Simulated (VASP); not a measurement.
# Al16HCl in VASP: single point with PBEsol

Aim: the single point of Al16HCl with PBEsol.

Program: VASP 6.6.1. These are calculated values, not measurements. Logs are shortened: lines on timing, memory, paths and dates and some standing lists are left out, and cuts for length are marked.

## Step 1: The cell of the first run

The cell holds a slab with vacuum, 18 atoms: a = 5.728 Å, b = 5.728 Å, c = 22.015 Å, α = 90.00°, β = 90.00°, γ = 60.00°.

## Step 2: Single point, PBEsol

The input, INCAR:

```
SYSTEM = Al16HCl
PREC = Accurate
ENCUT = 400
EDIFF = 1E-6
ISMEAR = -1
SIGMA = 0.15
LREAL = .FALSE.
LASPH = .TRUE.
NELM = 120
ALGO = Normal
ISIF = 2
LWAVE = .FALSE.
LCHARG = .FALSE.
GGA = PS
NBANDS = 43
GGA_COMPAT = .FALSE.
NELMDL = -8
```

The input, KPOINTS:

```
Automatic mesh
0
G
  2 2 1
  0 0 0
```

The input, POSCAR:

```
Al16HCl
1.0
    5.7275650000      0.0000000000      0.0000000000
    2.8637820000      4.9602170000      0.0000000000
    0.0000000000      0.0000000000     22.0148060000
Al Cl H
16 1 1
Direct
    0.0000000000      0.0000000000      0.0454239751
    0.5000030554      0.0000000000      0.0454239751
    0.0000024282      0.4999982864      0.0454239751
    0.5000054836      0.4999982864      0.0454239751
    0.1669409960      0.1670289828      0.1431990816
    0.6658912777      0.1665854538      0.1430718944
    0.1666725640      0.6658579655      0.1431718272
    0.6667974476      0.6669063067      0.1425358915
   -0.1668276856      0.3327475391      0.2467339481
    0.3328985261      0.3332313889      0.2468111688
   -0.1662386802      0.8336328834      0.2470610007
    0.3325429391      0.8334917605      0.2468111688
   -0.0017858240     -0.0029232592      0.3511182429
    0.4947290937      0.0051005833      0.3453584828
    0.0070871560      0.4939300035      0.3444454609
    0.4992325002      0.4965508565      0.3455583483
    0.6663907754      0.6897883701      0.4669084979
    0.7944893586      0.7294237329      0.4171874147
```

Potentials or basis: VASP PAW PBE potentials, release 64 (Al, Cl, H).

Started as:

```bash
cat potpaw_PBE.64/Al/POTCAR potpaw_PBE.64/Cl/POTCAR potpaw_PBE.64/H/POTCAR > POTCAR
mpirun -np 1 vasp_std > vasp.out
```

OUTCAR:

```text
SYSTEM = Al16HCl
   PREC = Accurate
   ENCUT = 400
   EDIFF = 1E-6
   ISMEAR = -1
   LREAL = .FALSE.
   LASPH = .TRUE.
   NELM = 120
   ISIF = 2
   GGA = PS
   NELMDL = -8

 ion  position               nearest neighbor table
   1  0.000  0.000  0.045-   6 2.71   5 2.72   7 2.72   4 2.86   2 2.86   3 2.86   3 2.86   2 2.86
                             4 2.86
   2  0.500  0.000  0.045-   8 2.70   6 2.71   5 2.71   1 2.86   3 2.86   4 2.86   4 2.86   3 2.86
                             1 2.86
   3  0.000  0.500  0.045-   8 2.70   7 2.71   5 2.71   4 2.86   2 2.86   1 2.86   1 2.86   2 2.86
                             4 2.86
   4  0.500  0.500  0.045-   8 2.70   6 2.71   7 2.71   1 2.86   3 2.86   2 2.86   2 2.86   3 2.86
                             1 2.86
   5  0.167  0.167  0.143-   3 2.71   2 2.71   1 2.72  10 2.81   9 2.82  12 2.82   7 2.86   6 2.86
                             8 2.86   8 2.86   6 2.87   7 2.87
   6  0.666  0.167  0.143-   2 2.71   4 2.71   1 2.71   9 2.82  10 2.82  11 2.82   5 2.86   8 2.86
                             7 2.86   7 2.87   8 2.87   5 2.87
   7  0.167  0.666  0.143-   3 2.71   4 2.71   1 2.72  10 2.82  12 2.82  11 2.82   5 2.86   6 2.86
                             8 2.86   8 2.87   6 2.87   5 2.87
   8  0.667  0.667  0.143-   2 2.70   3 2.70   4 2.70   9 2.83  12 2.83  11 2.83   6 2.86   7 2.86
                             5 2.86   5 2.86   7 2.87   6 2.87
   9  0.833  0.333  0.247-  15 2.72  16 2.73   5 2.82   6 2.82   8 2.83  13 2.84  11 2.86  12 2.86
                            10 2.86  10 2.86  12 2.87  11 2.87
  10  0.333  0.333  0.247-  15 2.69  14 2.71  16 2.72   5 2.81   7 2.82   6 2.82  11 2.86  12 2.86
                             9 2.86   9 2.86  12 2.86  11 2.87
  11  0.834  0.834  0.247-  15 2.73  14 2.74  13 2.81   7 2.82   6 2.82   8 2.83  12 2.86   9 2.86
                            10 2.86  10 2.87   9 2.87  12 2.87
  12  0.333  0.833  0.247-  14 2.73  16 2.74   5 2.82   7 2.82   8 2.83  13 2.83  11 2.86   9 2.86
                            10 2.86  10 2.86   9 2.87  11 2.87
  13  0.998  0.997  0.351-  11 2.81  12 2.83   9 2.84  15 2.86  16 2.86  14 2.86  14 2.87  16 2.87
                            15 2.88
  14  0.495  0.005  0.345-  10 2.71  12 2.73  11 2.74  15 2.80  16 2.83  13 2.86  13 2.87  16 2.90
                            15 2.93
  15  0.007  0.494  0.344-  18 2.06  10 2.69   9 2.72  11 2.73  14 2.80  16 2.83  13 2.86  13 2.88
                            16 2.90  14 2.93
  16  0.499  0.497  0.346-  10 2.72   9 2.73  12 2.74  15 2.83  14 2.83  13 2.86  13 2.87  14 2.90
                            15 2.90
  17  0.666  0.690  0.467-  18 1.40
  18  0.794  0.729  0.417-  17 1.40  15 2.06

  LATTYP: Found a hexagonal cell.
 ALAT       =     5.7275649303
 C/A-ratio  =     3.8436589140

  Lattice vectors:

 A1 = (  -2.8637820000,  -4.9602170000,   0.0000000000)
 A2 = (   5.7275650000,   0.0000000000,   0.0000000000)
 A3 = (   0.0000000000,   0.0000000000,  22.0148060000)

Analysis of symmetry for initial positions (statically):
=====================================================================
 Subroutine PRICEL returns:
 Original cell was already a primitive cell.

 Routine SETGRP: Setting up the symmetry group for a
 hexagonal supercell.

 Subroutine GETGRP returns: Found  1 space group operations
 (whereof  1 operations were pure point group operations)
 out of a pool of 24 trial point group operations.

The static configuration has the point symmetry C_1 .

Analysis of symmetry for dynamics (positions and initial velocities):
=====================================================================
 Subroutine PRICEL returns:
 Original cell was already a primitive cell.

 Routine SETGRP: Setting up the symmetry group for a
 hexagonal supercell.

 Subroutine GETGRP returns: Found  1 space group operations
 (whereof  1 operations were pure point group operations)
 out of a pool of 24 trial point group operations.

The dynamic configuration has the point symmetry C_1 .

 Subroutine INISYM returns: Found  1 space group operations
 (whereof  1 operations are pure point group operations),
 and found     1 'primitive' translations

----------------------------------------------------------------------------------------

                                     Primitive cell

  volume of cell :     625.4399

  direct lattice vectors                    reciprocal lattice vectors
     5.727565000  0.000000000  0.000000000     0.174594265 -0.100802024  0.000000000
     2.863782000  4.960217000  0.000000000     0.000000000  0.201604083  0.000000000
     0.000000000  0.000000000 22.014806000     0.000000000  0.000000000  0.045423975

  length of vectors
     5.727565000  5.727564930 22.014806000     0.201604081  0.201604083  0.045423975

  position of ions in fractional coordinates (direct lattice)
     0.000000000  0.000000000  0.045423975
     0.500003055  0.000000000  0.045423975
     0.000002428  0.499998286  0.045423975
     0.500005484  0.499998286  0.045423975
     0.166940996  0.167028983  0.143199082
     0.665891278  0.166585454  0.143071894
[... 10 lines left out ...]
     0.666390775  0.689788370  0.466908498
     0.794489359  0.729423733  0.417187415

  ion indices of the primitive-cell ions
   primitive index   ion index
                 1           1
                 2           2
                 3           3
                 4           4
                 5           5
                 6           6
[... 10 lines left out ...]
                17          17
                18          18

----------------------------------------------------------------------------------------

 KPOINTS: Automatic mesh

Automatic generation of k-mesh.
 Grid dimensions read from file:
 generate k-points for:    2    2    1

 Generating k-lattice:

  Cartesian coordinates                     Fractional coordinates (reciprocal lattice)
     0.087297132 -0.050401012  0.000000000     0.500000000  0.000000000  0.000000000
     0.000000000  0.100802042  0.000000000     0.000000000  0.500000000  0.000000000
     0.000000000  0.000000000  0.045423975     0.000000000  0.000000000  1.000000000

  Length of vectors
     0.100802040  0.100802042  0.045423975

  Shift w.r.t. Gamma in fractional coordinates (k-lattice)
     0.000000000  0.000000000  0.000000000

 Subroutine IBZKPT returns following result:
 ===========================================

 Found      4 irreducible k-points:

 Following reciprocal coordinates:
            Coordinates               Weight
  0.000000  0.000000  0.000000      1.000000
  0.500000 -0.000000  0.000000      1.000000
  0.500000  0.500000  0.000000      1.000000
  0.000000  0.500000  0.000000      1.000000
   k-points           NKPTS =      4   k-points in BZ     NKDIM =      4   number of bands    NBANDS=     43
   number of dos      NEDOS =    301   number of ions     NIONS =     18
   total plane-waves  NPLWV = 230400
   dimension x,y,z NGX =    40 NGY =   40 NGZ =  144
   dimension x,y,z NGXF=    80 NGYF=   80 NGZF=  288
   ions per type =              16   1   1
   NGX,Y,Z   is equivalent  to a cutoff of  11.61, 11.61, 10.87 a.u.
   NGXF,Y,Z  is equivalent  to a cutoff of  23.22, 23.22, 21.75 a.u.
 SYSTEM =  Al16HCl
   PREC   = accura    normal or accurate (medium, high low for compatibility)
   ISTART =      0    job   : 0-new  1-cont  2-samecut
   ICHARG =      2    charge: 1-file 2-atom 10-const
   ISPIN  =      1    spin polarized calculation?
   LNONCOLLINEAR =      F non collinear calculations
   LSORBIT =      F    spin-orbit coupling
   LASPH  =      T    aspherical Exc in radial PAW
   ENCUT  =  400.0 eV  29.40 Ry    5.42 a.u.   9.34  9.34 35.90*2*pi/ulx,y,z
   NELM   =    120;   NELMIN=  2; NELMDL= -8     # of ELM steps
   EDIFF  = 0.1E-05   stopping-criterion for ELM
   LREAL  =      F    real-space projection
   EDIFFG = 0.1E-04   stopping-criterion for IOM
   NSW    =      0    number of steps for IOM
   IBRION =     -1    ionic relax: 0-MD 1-quasi-New 2-CG
   NFREE  =      0    steps in history (QN), initial steepest desc. (CG)
   ISIF   =      2    stress and relaxation
   ISYM   =      2    0-nonsym 1-usesym 2-fastsym
   POTIM  = 0.5000    time-step for ionic-motion
   TEBEG  =    0.0;   TEEND  =   0.0 temperature during run
   PSTRESS=    0.0 pullay stress
   NELECT =      56.0000    total number of electrons
   NUPDOWN=      -1.0000    fix difference up-down
   EMIN   =  10.00;   EMAX   =-10.00  energy-range for DOS
   EFERMI =   0.00;   METHOD = LEGACY
   ISMEAR =    -1;   SIGMA  =   0.15  broadening in eV -4-tet -1-fermi 0-gaus
   EFERMI_NEDOS =   21; number of points for ismear=-14 and -15
   IALGO  =     38    algorithm
   IMIX   =      4    mixing-type and parameters
     AMIX     =   0.40;   BMIX     =  1.00
     AMIX_MAG =   1.60;   BMIX_MAG =  1.00
  volume/ion in A,a.u.               =      34.75       234.48
  Fermi-wavevector in a.u.,A,eV,Ry     =   0.732390  1.384016  7.298096  0.536395
  Thomas-Fermi vector in A             =   1.824841
   LORBIT       =      0    0 simple, 1 ext, 2 COOP (PROOUT), +10 PAW based schemes
   GGA     = PS    functional components
   LHFCALC =     F    Hartree Fock is set to
   AEXX    =    0.0000 exact exchange contribution
   IVDW    =     0    specifies the selected vdW correction
   LEPSILON=     F    determine dielectric tensor
   LRPA    =     F    only Hartree local field effects (RPA)
 non-spin polarized calculation
  energy-cutoff  :      400.00
  volume of cell :      625.44
 maximum number of plane-waves:     11411
 NGX is ok and might be reduce to    40

 number of electron      56.0000003 magnetization

 Free energy of the ion-electron system (eV)
  ---------------------------------------------------
  ext. energy  EPLUGINS =         0.00000000
  ---------------------------------------------------
  free energy    TOTEN  =       -66.00512874 eV

  energy without entropy =      -65.18338448  energy(sigma->0) =      -65.59425661

 E-fermi :   1.2866     XC(G=0):  -5.4570

 val. band max:        1.2732973599   @ k =   0.5000   0.5000   0.0000
 cond. band min:       1.3450446550   @ k =   0.0000   0.0000   0.0000
 fundamental gap:      0.0717472950
 Fermi energy:         1.2865919982

 k-point     1 :       0.0000    0.0000    0.0000
  band No.  band energies     occupation
      1     -15.5243      2.00000
      2      -9.7078      2.00000
      3      -8.8100      2.00000
      4      -7.1286      2.00000
      5      -6.2220      2.00000
      6      -4.2605      2.00000
[... 32 lines left out ...]
     39       3.7712      0.00000
     40       3.8568      0.00000

 k-point     2 :       0.5000   -0.0000    0.0000
  band No.  band energies     occupation
      1     -15.5198      2.00000
      2      -8.2278      2.00000
      3      -8.2253      2.00000
      4      -7.4772      2.00000
      5      -7.3167      2.00000
      6      -6.5637      2.00000
[... 32 lines left out ...]
     39       3.6660      0.00000
     40       3.7162      0.00000

 k-point     3 :       0.5000    0.5000    0.0000
  band No.  band energies     occupation
      1     -15.5196      2.00000
      2      -8.2664      2.00000
      3      -8.1905      2.00000
      4      -7.5122      2.00000
      5      -7.2637      2.00000
      6      -6.5855      2.00000
[... 32 lines left out ...]
     39       3.5759      0.00000
     40       3.6890      0.00000

 k-point     4 :       0.0000    0.5000    0.0000
  band No.  band energies     occupation
      1     -15.5202      2.00000
      2      -8.2377      2.00000
      3      -8.2140      2.00000
      4      -7.4717      2.00000
      5      -7.3112      2.00000
      6      -6.5651      2.00000
[... 32 lines left out ...]
     39       3.6561      0.00000
     40       3.7244      0.00000
 [bands above 40 left out]

------------------------ aborting loop because EDIFF is reached ----------------------------------------

  FORCE on cell =-STRESS in cart. coord.  units (eV):
  Direction    XX          YY          ZZ          XY          YZ          ZX
  --------------------------------------------------------------------------------------
  -------------------------------------------------------------------------------------
  Total        2.3287057      1.6381384      2.0816887      0.0382625      0.1872667     -0.3574705
  in kB        5.9654008      4.1963876      5.3326219      0.0980164      0.4797176     -0.9157254
  external PRESSURE =       5.1648034 kB  Pullay stress =       0.0000000 kB

 VOLUME and BASIS-vectors are now :
 -----------------------------------------------------------------------------
  energy-cutoff  :      400.00
  volume of cell :      625.44
      direct lattice vectors                 reciprocal lattice vectors
     5.727565000  0.000000000  0.000000000     0.174594265 -0.100802024  0.000000000
     2.863782000  4.960217000  0.000000000     0.000000000  0.201604083  0.000000000
     0.000000000  0.000000000 22.014806000     0.000000000  0.000000000  0.045423975

 POSITION                                       TOTAL-FORCE (eV/Angst)
 -----------------------------------------------------------------------------------
      0.00000      0.00000      1.00000        -0.053437     -0.049880     -0.315013
      2.86380      0.00000      1.00000         0.053408      0.025650     -0.277416
      1.43190      2.48010      1.00000         0.063363      0.050062     -0.300629
      4.29570      2.48010      1.00000        -0.069477     -0.032309     -0.231206
      1.43450      0.82850      3.15250        -0.007038     -0.002197      0.679742
      4.29100      0.82630      3.14970         0.013747     -0.007544      0.678285
[... 10 lines left out ...]
      5.79220      3.42150     10.27890        -0.125572      0.048432      0.652653
      6.63940      3.61810      9.18430         0.013290      0.047739      0.245435
 -----------------------------------------------------------------------------------
    total drift:                                0.000110      0.000001      0.000144

  FREE ENERGIE OF THE ION-ELECTRON SYSTEM (eV)
  ---------------------------------------------------
  free  energy   TOTEN  =       -66.0051287359 eV

  energy  without entropy=      -65.1833844776  energy(sigma->0) =      -65.59425661
```

Wall time 2.6 min (1 thread of Intel Xeon 8481C, shared host); peak memory 0.53 GiB.

Results:

```yaml
Free_energy: -66.0051 eV
Largest_force: 0.732 eV/Å
Band_gap_on_the_k_mesh: zero (bands 28 and 29 overlap by 0.06 eV)
```

Forces on the atoms (eV/Å):
```
Al  -0.053 -0.050 -0.315
Al   0.053  0.026 -0.277
Al   0.063  0.050 -0.301
Al  -0.069 -0.032 -0.231
Al  -0.007 -0.002  0.680
Al   0.014 -0.008  0.678
Al   0.002  0.011  0.676
Al  -0.001 -0.004  0.732
Al  -0.022 -0.022 -0.506
Al   0.047  0.012 -0.718
Al   0.016  0.029 -0.570
Al  -0.021  0.014 -0.491
Al  -0.005 -0.011 -0.119
Al  -0.029  0.002 -0.044
Al   0.087 -0.101 -0.178
Al   0.037 -0.011  0.086
Cl  -0.126  0.048  0.653
H    0.013  0.048  0.245
```

Caveat: the k points lie up to 0.63 Å⁻¹ apart; there is no dipole correction, which matters where the two faces differ; the PAW data sets were made with another functional, which shifts forces and pressure a little.

The gap in the log of VASP goes by the Fermi energy; the results here count the filled bands.